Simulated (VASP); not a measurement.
TiAsS3:

```
Ti As S
1.0
     4.54748    0.00000    0.00000
     0.00000    4.54748    0.00000
     0.00000    0.00000    4.54748
Ti As S
1 1 3
Direct
  0.50000 0.50000 0.50000
  0.00000 0.00000 0.00000
  0.50000 0.00000 0.00000
  0.00000 0.50000 0.00000
  0.00000 0.00000 0.50000
```

The cell was generated, and may not be a known phase.

| Quantity | Value |
| --- | --- |
| Program | VASP 6.6.1 |
| Task | relaxation of cell and atoms |
| Functional | PBE |
| Potentials or basis | VASP PAW PBE potentials, release 64 (Ti_sv, As, S) |
| Cutoff | 500 eV |
| k mesh | 3 × 3 × 3 |
| Occupations | gaussian, width 0.15 eV |
| Spin | collinear spin |
| Starting moments | [1.0, 0.0, 0.0, 0.0, 0.0] μB |

At the start: pressure 7.0 GPa; volume 18.81 Å³/atom.

Question: How do energy, volume and symmetry change on relaxing?

Answer: Over 3 steps the energy falls by 35.2 meV/atom and the volume is 20.56 Å³/atom (+9.3 %); space group Pm-3m (No. 221, to 0.1 Å) before and after; moment 1.00 μB per cell.

The path:
| step | energy change (eV) | largest force (eV/Å) | pressure (GPa) | volume (Å³) |
| --- | --- | --- | --- | --- |
| 1 | 0.0000 | 0.0000 | 6.95 | 94.04 |
| 2 | -0.1620 | 0.0000 | -1.61 | 105.59 |
| 3 | -0.1759 | 0.0000 | 0.04 | 102.79 |

Final structure:
```
Ti As S
1.0
     4.68438    0.00000    0.00000
     0.00000    4.68438    0.00000
     0.00000    0.00000    4.68438
Ti As S
1 1 3
Direct
  0.50000 0.50000 0.50000
  0.00000 0.00000 0.00000
  0.50000 0.00000 0.00000
  0.00000 0.50000 0.00000
  0.00000 0.00000 0.50000
```

Caveat: the k points lie up to 0.45 Å⁻¹ apart in the final cell; the highest band is partly filled, so the run has too few bands.

Timing: the PBE cell relaxation behind this (5 atoms in its input) took 2.5 min on one MPI rank of Intel Xeon 8481C. Launch command: `mpirun -np 1 vasp_std > vasp.out`. The host was shared, so the time is rough.
